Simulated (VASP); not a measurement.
Input of a VASP 6.6.1 run:

Contents of INCAR:

```
SYSTEM = InP
PREC = Accurate ; ENCUT = 500
EDIFF = 1E-6 ; ISMEAR = 0
SIGMA = 0.01 ; LREAL = .False.
LASPH = .True. ; NELM = 120
ALGO = Normal ; ISIF = 2
LWAVE = .False. ; LCHARG = .False.
GGA = PS ; NBANDS = 16
GGA_COMPAT = .False.
```

Contents of KPOINTS:

```
Automatic mesh
0
Gamma
  6 6 6
  0 0 0
```

POSCAR

```
InP
1.0
    0.0000000000      2.9392392491      2.9392392491
    2.9392392491      0.0000000000      2.9392392491
    2.9392392491      2.9392392491      0.0000000000
In P
1 1
Direct
    0.0017011205      0.0017011205      0.0017011205
    0.7500000000      0.7500000000      0.7500000000
```

Potentials or basis: VASP PAW PBE potentials, release 64 (In_d, P).

Run with:

```sh
$ cat potpaw_PBE.64/In_d/POTCAR potpaw_PBE.64/P/POTCAR > POTCAR
$ mpirun -np 1 vasp_std > vasp.out
```

(1) Predict the band gap on the k mesh.

(2) What does it give for the pressure?

(3) What does it give for the largest force?

## Answers

(1) 0.53 eV.

(2) 0.0 GPa.

(3) 0.132 eV/Å.

Caveat: the cell differs from its parent crystal (atom 1 moved by [0.01, 0.01, 0.01] A); the PAW data sets were made with another functional, which shifts forces and pressure a little; spin-orbit coupling is left out, which moves the levels of the heavy elements.

Cost: the PBEsol single point behind this (2 atoms in its input) took 9.6 s on one MPI rank of Intel Xeon 6975P-C (Granite Rapids). The host was shared with other jobs, which can slow a run.
